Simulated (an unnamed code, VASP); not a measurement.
**Be2Cd2S in VASP and in the unnamed code**

```xyz
5
Lattice="3.3063 0.0000 0.0000 0.0000 4.8168 0.0000 0.0000 0.0000 6.4063" Properties=species:S:1:pos:R:3 pbc="T T T"
Be    0.0000    0.0000    5.5894
Be    0.0000    0.0000    0.8169
Cd    1.6531    3.6395    0.0000
Cd    1.6531    1.1773    0.0000
S     1.6531    0.0000    3.2031
```

Alike in both runs: task relaxation of cell and atoms; functional PBE; k mesh 6 × 4 × 4; occupations gaussian, width 0.1 eV; no spin polarisation.

|  | VASP | unnamed code |
| --- | --- | --- |
| version | VASP 6.6.1 | unnamed code |
| potentials or method | VASP PAW PBE potentials, release 64 (Be, Cd, S) | scalar-relativistic, plane waves, PAW |
| plane-wave cutoff (eV) | 600 | 420 |
| valence electrons in the cell | 34 | 50 |

|  | VASP | unnamed code | unnamed code less VASP |
| --- | --- | --- | --- |
| gap on the k mesh at the Fermi level, each at its own relaxed structure (eV) | none | none | - |
| relaxed volume (Å³/atom) | 21.99 | 21.94 | -0.046 |
| relaxed length of the cell vector where the two differ most in proportion (Å) | 4.946 | 4.936 | -0.0101 |

A gap of «none» marks a metal or a gap that the smearing closes. VASP's potentials hold 34 valence electrons a cell and the unnamed code's 50, so a difference there can come from the potentials and not from the codes.

Cost of the runs:

|  | VASP | unnamed code |
| --- | --- | --- |
| wall time | not given | 73 s |
| run on | 1 core | 1 thread |
| processor | Intel Xeon 8259CL | Intel Xeon 6975P-C (Granite Rapids) |
| launch command | `mpirun -np 1 vasp_std > vasp.out` | `dft run input.yaml --threads 1 --pin off --max-ram 2560MiB --backend cpu --events-out ev --progress --plain --runs-dir out` |

Each run was timed once on a host shared with other jobs, which can slow it. The unnamed code's time covers its whole relaxation, of 18 steps. The unnamed code was a development build. These times show the scale of the cost.
